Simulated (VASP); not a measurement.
AgI:

```
I Ag
1.0
     4.68002    0.00000    0.00000
    -2.34001    4.05302    0.00000
     0.00000    0.00000    7.66749
I Ag
2 2
Direct
  0.33333 0.66667 0.50000
  0.66667 0.33333 0.00000
  0.33333 0.66667 0.13000
  0.66667 0.33333 0.63000
```

Base run:

| Property | Result |
| --- | --- |
| Program | VASP 6.6.1 |
| Functional | PBEsol |
| Potentials or basis | VASP PAW PBE potentials, release 64 (I, Ag) |
| Cutoff | 500 eV |
| k mesh | 7 × 7 × 4 |
| Occupations | fermi-dirac, width 0.05 eV |
| Spin | no spin polarisation |

Its results: band gap on the k mesh 1.24 eV; pressure -2.2 GPa; largest force 0.061 eV/Å.

Q: The run is repeated on the same cell with these changes: functional from PBEsol to LDA; potentials or basis from VASP PAW PBE potentials, release 64 (I, Ag) to VASP PAW LDA potentials, release 64 (I, Ag). What comes out?

A: Band gap on the k mesh 1.12 eV; pressure -3.8 GPa; largest force 0.059 eV/Å.

Caveats: spin-orbit coupling is left out, which moves the levels of the heavy elements; the PAW data sets were made with another functional, which shifts forces and pressure a little (at least some runs); the cell stands under tension (at least some runs).

Wall-clock times with 4 atoms in the input: PBEsol single point, 84 s; LDA single point, 2.1 min. They ran on one MPI rank of Intel Xeon 8259CL. Launch command: `mpirun -np 1 vasp_std > vasp.out`. The times give a sense of scale, and aren't a controlled comparison. The hosts were shared with other jobs, which can slow a run.
